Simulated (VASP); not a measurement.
# MgH8Cl2O4 in VASP: a series of runs, part 2 of 2

VASP 6.6.1. The steps go on from the part before.

## 5. Single point, r2SCAN+D3(BJ)

File POSCAR:

```
MgH8Cl2O4
1.0
    5.7082670000      0.0000000000      0.0000000000
    0.0000000000      5.7082670000      0.0000000000
    0.0000000000      0.0000000000      5.7082670000
O H Mg Cl
4 8 1 2
Direct
   -0.1258000020      0.9015345638      0.8077057363
    0.8196533204      0.5816301165      0.4214589121
    0.9683149019     -0.0763629312      0.2351852147
    0.7311150652      0.4267494846      0.8573530285
   -0.0396092194      1.0551013118      0.8157291872
   -0.2949932090      0.9500606752      0.7803419146
    0.6710267757      0.6449593195      0.4988028766
    0.6998796658      0.4486475492      0.3468478261
    0.8329323068     -0.0512765083      0.3455514607
    1.0634576133      0.0536940546      0.2092228692
    0.5727307430      0.5104176101      0.8313030908
    0.7939362332      0.4595440262      0.7058184209
    0.9281100551      0.6537711008      0.0368938594
    0.2769316852      0.4345101587      0.1079662181
    0.4097040310     -0.1235401217      0.6027924062
```

File INCAR.step1:

```
  PREC = Accurate
  ENCUT = 580
  ISMEAR = -1
  SIGMA = 0.05
  LREAL = F
  LASPH = T
  NELM = 120
  NBANDS = 37
  GGA = PE
  ALGO = Normal
  EDIFF = 1E-5
  LWAVE = T
  LCHARG = F
  GGA_COMPAT = F
```

File INCAR.step2:

```
  PREC = Accurate
  ENCUT = 580
  EDIFF = 1E-6
  ISMEAR = -1
  SIGMA = 0.05
  LREAL = F
  LASPH = T
  NELM = 120
  ALGO = Normal
  ISIF = 2
  LWAVE = F
  LCHARG = F
  METAGGA = R2SCAN
  LMIXTAU = T
  IVDW = 12
  VDW_S6 = 1.0
  VDW_S8 = 0.78981345
  VDW_A1 = 0.49484001
  VDW_A2 = 5.73083694
  NBANDS = 37
  ISTART = 1
  GGA_COMPAT = F
```

File KPOINTS:

```
Automatic mesh
0
Gamma
  1 1 1
```

Started as:

```console
cat potpaw_PBE.64/O/POTCAR potpaw_PBE.64/H/POTCAR potpaw_PBE.64/Mg/POTCAR potpaw_PBE.64/Cl/POTCAR > POTCAR
cp INCAR.step1 INCAR
mpirun -np 1 vasp_gam > vasp.out
cp INCAR.step2 INCAR
mpirun -np 1 vasp_gam > vasp.out
```

Wall time 60 s (1 thread of Intel Xeon 8481C, shared host); peak memory 0.35 GiB.

The run converged. Its results:

```
Free energy                : -83.8606 eV
Pressure                   : 0.0 GPa
Largest force              : 6.045 eV/Å
Dispersion energy per atom : -0.032 eV
```

Forces in eV/Å, atoms in the order of the input:
```
O   -0.133  2.541 -0.682
O   -4.440 -3.817 -1.502
O   -1.998 -0.578  1.776
O   -2.352  1.104  0.312
H   -0.601 -1.840  0.036
H    0.547 -0.569 -0.219
H    0.558  1.472 -0.299
H    2.450  1.772  1.051
H    1.720  0.203 -0.890
H    1.012  2.000  0.095
H    0.958 -1.266  0.882
H    1.092 -0.315 -1.241
Mg   1.097 -0.309  0.930
Cl  -0.527  0.005 -0.077
Cl   0.617 -0.403 -0.171
```

Stress tensor (GPa, compression positive):
```
-5.85  0.63 -0.66
 0.63  0.82 -0.26
-0.66 -0.26  4.93
```

Levels at points of the mesh, in eV from the Fermi level:
```csv
k point,band 20,band 21,band 22,band 23,band 24,band 25,band 26,band 27,band 28,band 29
"(0.00, 0.00, 0.00)",-2.17,-2.07,-1.51,-1.33,-1.29,2.83,5.72,5.92,6.80,7.29
```

Caveat: the k points lie up to 1.10 Å⁻¹ apart, too coarse for converged energies, forces and pressures; the atoms stand as in a frame of molecular dynamics; the PAW data sets were made with another functional, which shifts forces and pressure a little.

## 6. Single point, r2SCAN+D3(BJ)

File POSCAR:

```
MgH8Cl2O4
1.0
    5.7082670000      0.0000000000      0.0000000000
    0.0000000000      5.7082670000      0.0000000000
    0.0000000000      0.0000000000      5.7082670000
O H Mg Cl
4 8 1 2
Direct
   -0.0722636135      0.8677765073      0.7935683457
    0.7270157475      0.5487830194      0.3703751068
    0.9715382970     -0.0141549090      0.2764937239
    0.7698133251      0.3647166469      0.8375746965
    0.0881528492      0.8659195514      0.7086388916
   -0.1254321145      0.9562622071      0.6536835085
    0.6614792195      0.6940810582      0.4490329552
    0.5967310219      0.4103346953      0.3454288316
    1.1461797425     -0.0337755750      0.3309936273
    0.9454708408      0.1105764674      0.1697362790
    0.6076625358      0.3453062024      0.9010966025
    0.7151907926      0.4525892009      0.7120199528
    0.9190530156      0.6201356734      0.0862783749
    0.2657198761      0.4630827535      0.1553361116
    0.4162909689     -0.0913762443      0.5487304641
```

File INCAR.step1:

```
ALGO = Normal
EDIFF = 1E-5
ENCUT = 580
GGA = PE
GGA_COMPAT = False
ISMEAR = -1
LASPH = True
LCHARG = False
LREAL = False
LWAVE = True
NBANDS = 37
NELM = 120
PREC = Accurate
SIGMA = 0.05
```

File INCAR.step2:

```
ALGO = Normal
EDIFF = 1E-6
ENCUT = 580
GGA_COMPAT = False
ISIF = 2
ISMEAR = -1
ISTART = 1
IVDW = 12
LASPH = True
LCHARG = True
LELF = True
LMIXTAU = True
LREAL = False
LVHAR = True
LWAVE = False
METAGGA = R2SCAN
NBANDS = 37
NELM = 120
PREC = Accurate
SIGMA = 0.05
VDW_A1 = 0.49484001
VDW_A2 = 5.73083694
VDW_S6 = 1.0
VDW_S8 = 0.78981345
```

File KPOINTS:

```
k-points
0
Gamma
  1 1 1
```

Potentials or basis: VASP PAW PBE potentials, release 64 (O, H, Mg, Cl).

Started as:

```console
cat potpaw_PBE.64/O/POTCAR potpaw_PBE.64/H/POTCAR potpaw_PBE.64/Mg/POTCAR potpaw_PBE.64/Cl/POTCAR > POTCAR
cp INCAR.step1 INCAR
mpirun -np 1 vasp_gam > vasp.out
cp INCAR.step2 INCAR
mpirun -np 1 vasp_gam > vasp.out
```

It took 90 s on 1 thread of Intel Xeon 8481C, shared host; peak memory 0.35 GiB.

The run converged. Its results:

| Item | Value |
| --- | --- |
| Free energy | -84.6714 eV |
| Pressure | -2.2 GPa |
| Largest force | 3.870 eV/Å |
| Dispersion energy per atom | -0.032 eV |

Forces in eV/Å, atoms in the order of the input:
```
O    2.108  0.014 -2.207
O   -1.310 -2.421 -0.371
O    1.195 -2.010  1.031
O   -1.398 -0.484  3.023
H   -0.312 -0.672  1.802
H   -1.396 -0.243  1.203
H   -0.893 -0.770 -0.576
H    1.878  3.302  0.741
H   -1.541  0.846 -0.690
H    0.663  0.505 -0.435
H    0.764 -0.700  0.355
H    0.330  1.448 -2.673
Mg  -0.541  1.361 -0.625
Cl   0.603 -0.550 -0.493
Cl  -0.150  0.372 -0.085
```

Stress tensor (GPa, compression positive):
```
-3.34 -2.24  0.97
-2.24 -3.23 -1.25
 0.97 -1.25 -0.17
```

Levels at points of the mesh, in eV from the Fermi level:
| k point | band 22 | band 23 | band 24 | band 25 | band 26 | band 27 |
| --- | --- | --- | --- | --- | --- | --- |
| (0.00, 0.00, 0.00) | -1.75 | -1.68 | -1.29 | 3.27 | 6.43 | 6.74 |

Caveat: the k points lie up to 1.10 Å⁻¹ apart, too coarse for converged energies, forces and pressures; the atoms stand as in a frame of molecular dynamics; the PAW data sets were made with another functional, which shifts forces and pressure a little.

## 7. Overview

| cell | pressure (GPa) | largest force (eV/Å) |
| --- | --- | --- |
| as given, atomic positions A | -1.2 | 6.31 |
| as given, atomic positions B | -0.9 | 2.69 |
| as given, atomic positions C | -0.9 | 7.55 |
| as given, atomic positions D | 0.0 | 6.04 |
| as given, atomic positions E | -2.2 | 3.87 |

Alike in all rows: task single point; level r2SCAN+D3(BJ); potentials or basis VASP PAW PBE potentials, release 64 (O, H, Mg, Cl); no spin polarisation; k mesh 1 × 1 × 1; cutoff (eV) 580; smearing fermi-dirac 0.05 eV.

Caveats: all runs use coarse meshes; the PAW data sets were made with another functional, which shifts forces and pressure a little; the atoms stand as in a frame of molecular dynamics (at least some runs).

Absolute energies hang on the potentials; compare differences alone.
